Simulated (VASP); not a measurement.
A run of VASP 6.6.1 is set up as follows.

INCAR

```
SYSTEM = Pd
ALGO = Normal
EDIFF = 1E-7
EDIFFG = -0.03
ENCUT = 600
GGA = CA
IBRION = 2
ISIF = 3
ISMEAR = 0
LASPH = .True.
LCHARG = .False.
LREAL = .False.
LWAVE = .False.
NELM = 80
NSW = 60
PREC = Accurate
SIGMA = 0.05
```

KPOINTS

```
k-points
0
Gamma
  18 18 10
  0 0 0
```

The input POSCAR:

```
Pd
1.0
    2.7500000000      0.0000000000      0.0000000000
   -1.3750000000      2.3815698604      0.0000000000
    0.0000000000      0.0000000000      4.4907500000
Pd
2
Direct
    0.3333333333      0.6666666667      0.2500000000
    0.6666666667      0.3333333333      0.7500000000
```

Potentials or basis: VASP PAW LDA potentials, release 64 (Pd).

Run with:

```sh
$ cat potpaw_LDA.64/Pd/POTCAR > POTCAR
$ mpirun -np 1 vasp_std > vasp.out
```

Problem. What does it give for the relaxed volume?

Solution. 14.20 Å³/atom.

Problem. Estimate the band gap on the k mesh.

Solution. Zero (bands 10 and 11 overlap by 0.99 eV).

Problem. Estimate the relaxed cell.

Solution. a = 2.690 Å, b = 2.690 Å, c = 4.532 Å, α = 90.00°, β = 90.00°, γ = 120.00°.

Problem. What does it give for the space group after relaxing (to 0.1 Å)?

Solution. P6_3/mmc (No. 194).

Final structure:
```
CELL_PARAMETERS angstrom
2.69014 0.00000 0.00000
-1.34507 2.32973 0.00000
0.00000 0.00000 4.53217
ATOMIC_POSITIONS crystal
Pd 0.33333 0.66667 0.25000
Pd 0.66667 0.33333 0.75000
```

Timing: the LDA cell relaxation behind this (2 atoms in its input) took 3.6 min of wall time on one MPI rank of Intel Xeon Platinum 8488C (Sapphire Rapids). The host was shared with other jobs.
